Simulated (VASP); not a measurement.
Runs of VASP 6.6.1 on Ru. The structure is that of space group P6_3/mmc (No. 194), or close to it. The cells are those of the table. 

| cell | further INCAR settings | gap on the mesh (eV) | pressure (GPa) |
| --- | --- | --- | --- |
| a = 2.847, b = 2.847, c = 4.297 Å, angles 90.0, 90.0, 120.0°, 2 atoms | ALGO = Fast; EDIFF = 1e-06; NBANDS = 21 | none | -21.8 |
| a = 2.720, b = 2.720, c = 4.812 Å, angles 90.0, 90.0, 120.0°, 2 atoms | ALGO = Fast; EDIFF = 1e-06; NBANDS = 21 | none | (b) |
| a = 2.847, b = 2.847, c = 4.640 Å, angles 90.0, 90.0, 120.0°, 2 atoms | ALGO = Fast; EDIFF = 1e-06; NBANDS = 21 | none | -34.6 |
| a = 2.783, b = 2.783, c = 4.297 Å, angles 90.0, 90.0, 120.0°, 2 atoms | ALGO = Fast; EDIFF = 1e-07; NBANDS = 21 | none | (a) |
| a = 2.593, b = 2.593, c = 4.812 Å, angles 90.0, 90.0, 120.0°, 2 atoms | ALGO = Fast; EDIFF = 1e-07; NBANDS = 21 | none | 2.8 |

Alike in all rows: task single point; level PBE; potentials or basis VASP PAW PBE potentials, release 64 (Ru_pv); no spin polarisation; k mesh 18 × 18 × 10; cutoff (eV) 520; smearing gaussian 0.15 eV.

Task: Estimate the missing entries.

Result: (a) -12.5; (b) -24.0.

Caveats: the stress differs along the axes, from -26 to -13 GPa (at least some runs); the stress differs along the axes, from -47 to -12 GPa (at least some runs); the stress differs along the axes, from -41 to -31 GPa (at least some runs); the stress differs along the axes, from -15 to -7 GPa (at least some runs); the stress differs along the axes, from -40 to 24 GPa (at least some runs).

A k mesh can miss the band edges, and the runs leave out spin-orbit coupling on Ru.

A gap of «none» marks levels without a gap at the run's occupations.

Cost: 5 timed runs behind this (PBE single point; inputs of 2 atoms) needed 48 to 71 s of wall time each (median 67 s), on one MPI rank of Intel Xeon 6975P-C (Granite Rapids) or Intel Xeon Platinum 8488C (Sapphire Rapids). Launch command: `mpirun -np 1 vasp_std > vasp.out`. The hosts were shared with other jobs.
